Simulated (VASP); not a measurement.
A run of VASP 6.6.1 is set up as follows.

File POSCAR:

```
K2Pt
1.0
    0.0000000000      3.7814630000      3.7814630000
    3.7814630000      0.0000000000      3.7814630000
    3.7814630000      3.7814630000      0.0000000000
K Pt
2 1
Direct
    0.7427537416      0.7602807448      0.7473499193
    0.2505170261      0.2429723231      0.2640371574
    0.0013486649     -0.0006519731     -0.0022821936
```

The input INCAR.step1:

```
ALGO = Normal
EDIFF = 1E-5
ENCUT = 550
GGA = PE
GGA_COMPAT = False
ISMEAR = -1
LASPH = True
LCHARG = False
LREAL = False
LWAVE = True
NBANDS = 21
NELM = 120
PREC = Accurate
SIGMA = 0.1
```

Contents of INCAR.step2:

```
ALGO = Normal
EDIFF = 1E-6
ENCUT = 550
GGA_COMPAT = False
ISIF = 2
ISMEAR = -1
ISTART = 1
LASPH = True
LCHARG = False
LMIXTAU = True
LREAL = False
LWAVE = False
METAGGA = R2SCAN
NBANDS = 21
NELM = 120
PREC = Accurate
SIGMA = 0.1
```

The input KPOINTS:

```
k-points
0
Gamma
  3 3 3
```

Potentials or basis: VASP PAW PBE potentials, release 64 (K_sv, Pt).

Run with:

```bash
$ cat potpaw_PBE.64/K_sv/POTCAR potpaw_PBE.64/Pt/POTCAR > POTCAR
$ cp INCAR.step1 INCAR
$ mpirun -np 1 vasp_std > vasp.out
$ cp INCAR.step2 INCAR
$ mpirun -np 1 vasp_std > vasp.out
```

Task: Predict the pressure.

Result: 0.0 GPa.

Task: Predict the largest force.

Result: 0.123 eV/Å.

Stress tensor (GPa, compression positive):
```
-0.03  0.08 -0.19
 0.08 -0.02  0.00
-0.19  0.00 -0.02
```

Caveat: the k points lie up to 0.48 Å⁻¹ apart; the PAW data sets were made with another functional, which shifts forces and pressure a little.

The r2SCAN single point behind this (3 atoms in its input) took 2 min (wall time) on one MPI rank of Intel Xeon (Emerald Rapids). The host was shared with other jobs, which can slow a run.
